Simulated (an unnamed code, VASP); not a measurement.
## GaAs: VASP beside the unnamed code

POSCAR

```
GaAs
1.0
    0.0000000000      2.8265000000      2.8265000000
    2.8265000000      0.0000000000      2.8265000000
    2.8265000000      2.8265000000      0.0000000000
Ga As
1 1
Direct
    0.0000000000      0.0000000000      0.0000000000
    0.2500000000      0.2500000000      0.2500000000
```

The input INCAR.step1:

```
PREC = Accurate
ENCUT = 520
EDIFF = 1E-5
ISMEAR = 0
SIGMA = 0.03
LREAL = F
LASPH = T
NELM = 60
ALGO = Normal
ISIF = 2
LWAVE = T
LCHARG = F
GGA = PE
NBANDS = 16
KPAR = 4
```

INCAR.step2

```
PREC = Accurate
ENCUT = 520
EDIFF = 1E-6
ISMEAR = 0
SIGMA = 0.03
LREAL = F
LASPH = T
NELM = 60
ALGO = Normal
ISIF = 2
LWAVE = F
LCHARG = F
GGA = PE
LHFCALC = T
HFSCREEN = 0.2079
PRECFOCK = Normal
ISTART = 1
NBANDS = 16
KPAR = 4
```

File KPOINTS:

```
regular mesh
0
Gamma
  8 8 8
```

Input for the unnamed code:

```yaml
crystal:
  lattice:
    - [0.0, 2.8265, 2.8265]
    - [2.8265, 0.0, 2.8265]
    - [2.8265, 2.8265, 0.0]
  atoms:
    - { symbol: Ga, position: [0.0, 0.0, 0.0] }
    - { symbol: As, position: [0.25, 0.25, 0.25] }
scf:
  occupations: { method: gaussian, width: 0.03 }
output:
  eigenstates: { kpoints: [[0, 0, 0], [0.01, 0, 0], [0.5, 0, 0], [0.5, 0.5, 0]] }
hamiltonian:
  xc: hse06
kpoints:
  mp_grid: { grid: [8, 8, 8] }
```

Alike in both runs: task single point; functional HSE06; k mesh 8 × 8 × 8; occupations gaussian, width 0.03 eV; no spin polarisation.

|  | VASP | unnamed code |
| --- | --- | --- |
| version | VASP 6.6.1 | unnamed code |
| potentials or method | VASP PAW PBE potentials, release 64 (Ga_d, As) | scalar-relativistic, plane waves, PAW |
| plane-wave cutoff (eV) | 520 | 420 |
| valence electrons in the cell | 18 | 28 |

```csv
,VASP,unnamed code,unnamed code less VASP
gap on the k mesh at the Fermi level (eV),1.41,1.41,+0.003
least direct gap on the mesh (eV),1.41,1.41,+0.003
```

With one functional, cell and mesh, what is left measures potentials, basis and numerics. VASP's potentials hold 18 valence electrons a cell and the unnamed code's 28, so a difference there can come from the potentials and not from the codes.

Time and hardware:

|  | VASP | unnamed code |
| --- | --- | --- |
| wall time | not given | 28 s |
| run on | 4 cores (one MPI rank each) | 8 threads |
| processor | Intel Xeon Platinum 8259CL (Skylake/Cascade Lake) | Arm Neoverse V1 |
| launch command | `mpirun -np 4 vasp_std > vasp.out` | `dft run input.yaml --threads 8 --pin off --max-ram 20480MiB --backend cpu --events-out ev --progress --plain --runs-dir out` |

Each run was timed once on a shared host, so it is rough. A time includes anything else that the run computed. The unnamed code was a development build.
